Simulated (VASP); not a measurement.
Runs of VASP 6.6.1 on CmCl2. The structure is that of space group Fm-3m (No. 225), or close to it. The cells are those of the table. 

| cell | k mesh | k mesh for the DOS | occupations for the DOS | gap on the mesh (eV) | pressure (GPa) | moment (μB) |
| --- | --- | --- | --- | --- | --- | --- |
| a = 4.698 Å, angles 60.0°, 3 atoms | 8 × 8 × 8 | 12 × 12 × 12 | tetrahedron | - | - | (a) |
| a = 4.702 Å, angles 60.0°, 3 atoms | 4 × 4 × 4 | - | - | none | -0.6 | 6.38 |
| a = 5.082 Å, angles 60.0°, 3 atoms | 4 × 4 × 4 | - | - | none | (b) | 6.71 |
| a = 4.702 Å, angles 60.0°, 3 atoms | 8 × 8 × 8 | - | - | none | -0.7 | 6.51 |

Alike in all rows: task single point; level PBEsol; potentials or basis VASP PAW PBE potentials, release 64 (Cm, Cl); spin collinear; cutoff (eV) 520; smearing gaussian 0.05 eV.

Fill in the values left out.

(a) 6.52; (b) -6.2.

Caveats: some runs use coarse meshes; the magnetic or orbital state may not be the lowest; the PAW data sets were made with another functional, which shifts forces and pressure a little; spin-orbit coupling is left out, which moves the levels of the heavy elements.

A k mesh can miss the band edges, and the runs leave out spin-orbit coupling on Cm.

A gap of «none» marks levels without a gap at the run's occupations.

Time and hardware: 4 timed runs behind this (inputs of 3 atoms) needed 1.7 to 5.4 min of wall time each, on one MPI rank of Intel Xeon Platinum 8488C (Sapphire Rapids). Launch command: `mpirun -np 1 vasp_std > vasp.out`. The hosts were shared with other jobs.
